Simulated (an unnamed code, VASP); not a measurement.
# GeCl5: VASP beside the unnamed code

```
Ge Cl
1.0
     3.73089    0.00000    0.00000
    -1.86544    3.23104    0.00000
     0.00000    0.00000   14.10604
Ge Cl
1 5
Direct
  0.00000 0.00000 0.00000
  0.66667 0.33333 0.11738
  0.00000 0.00000 0.37003
  0.66667 0.33333 0.50000
  0.00000 0.00000 0.62997
  0.66667 0.33333 0.88262
```

Change from the starting cell: species swapped into the Li5Mg type (P-6m2, No. 187).

Alike in both runs: functional PBE; k mesh 12 × 12 × 4; occupations gaussian, width 0.1 eV; no spin polarisation.

The unnamed code relaxed the structure, and its values are those at the end. VASP's run is a single point on that final structure, the one shown.

```csv
,VASP,unnamed code
version,VASP 6.6.1,unnamed code
potentials or method,"VASP PAW PBE potentials, release 64 (Ge_d, Cl)","scalar-relativistic, plane waves, PAW"
plane-wave cutoff (eV),520,420
valence electrons in the cell,49,49
```

```tsv
	VASP	unnamed code	unnamed code less VASP
gap on the k mesh at the Fermi level (eV)	none	none	-
pressure (GPa)	-0.1	0.0	+0.07
```

A gap of «none» marks a metal or a gap that the smearing closes. With one functional, cell and mesh, what is left measures potentials, basis and numerics.

Cost of the runs:

- unnamed code: 6.4 min of wall time on 1 thread of an Intel Xeon at 2.5 GHz (Skylake/Cascade Lake), started by `dft run input.yaml --threads 1 --pin off --max-ram 2560MiB --backend cpu --events-out ev --progress --plain --runs-dir out`.

Each run was timed once on a shared host, so it is rough. The unnamed code's time covers its whole relaxation, of 7 steps. The unnamed code was a development build. These times show the scale of the cost.
